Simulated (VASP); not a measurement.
Write the native input for VASP 6.6.1 that does the following.

```
Task                   : single point
Functional             : PBE
Potentials or basis    : VASP PAW PBE potentials, release 64 (Zn, In_d, O)
Cutoff                 : 520 eV
k mesh                 : 6 × 6 × 6
Occupations            : gaussian, width 0.1 eV
Spin                   : no spin polarisation
Dipole correction      : no
Further INCAR settings : ALGO = Normal; EDIFF = 1e-07; NBANDS = 57
```

The structure of Zn3In4O lies in POSCAR:

```
Zn3In4O
1.0
    4.1583102892      2.4008015648      2.8302704791
   -4.1583102892      2.4008015648      2.8302704791
    0.0000000000     -4.8016031297      2.8302704791
Zn In O
3 4 1
Direct
    0.8436687282      0.2341244483      0.8436687282
    0.8436687282      0.8436687282      0.2341244483
    0.2341244483      0.8436687282      0.8436687282
    0.6206048962      0.6206048962      0.6206048962
    0.3751272754      0.9938858364      0.3751272754
    0.3751272754      0.3751272754      0.9938858364
    0.9938858364      0.3751272754      0.3751272754
    0.8839796219      0.8839796219      0.8839796219
```

The cell was generated, and may not be a known phase.

These files were run (other wordings do the same):

INCAR

```
  PREC = Accurate
  ENCUT = 520
  EDIFF = 1E-7
  ISMEAR = 0
  SIGMA = 0.1
  LREAL = False
  LASPH = True
  NELM = 80
  ALGO = Normal
  ISIF = 2
  LWAVE = False
  LCHARG = True
  GGA = PE
  LELF = True
  LVHAR = True
  NBANDS = 57
```

KPOINTS

```
regular mesh
0
Gamma
  6 6 6
```

Potentials or basis: VASP PAW PBE potentials, release 64 (Zn, In_d, O).

The run is started by

```sh
$ cat potpaw_PBE.64/Zn/POTCAR potpaw_PBE.64/In_d/POTCAR potpaw_PBE.64/O/POTCAR > POTCAR
$ mpirun -np 1 vasp_std > vasp.out
```

It gave:

The pressure is 0.1 GPa and the largest force is 0.046 eV/Å. The band gap on the k mesh is zero (bands 47 and 48 overlap by 2.21 eV).

Caveat: spin-orbit coupling is left out, which moves the levels of the heavy elements.

Wall time 13 min on 1 thread of Intel Xeon 8259CL (shared host), peak memory 0.4 GiB.
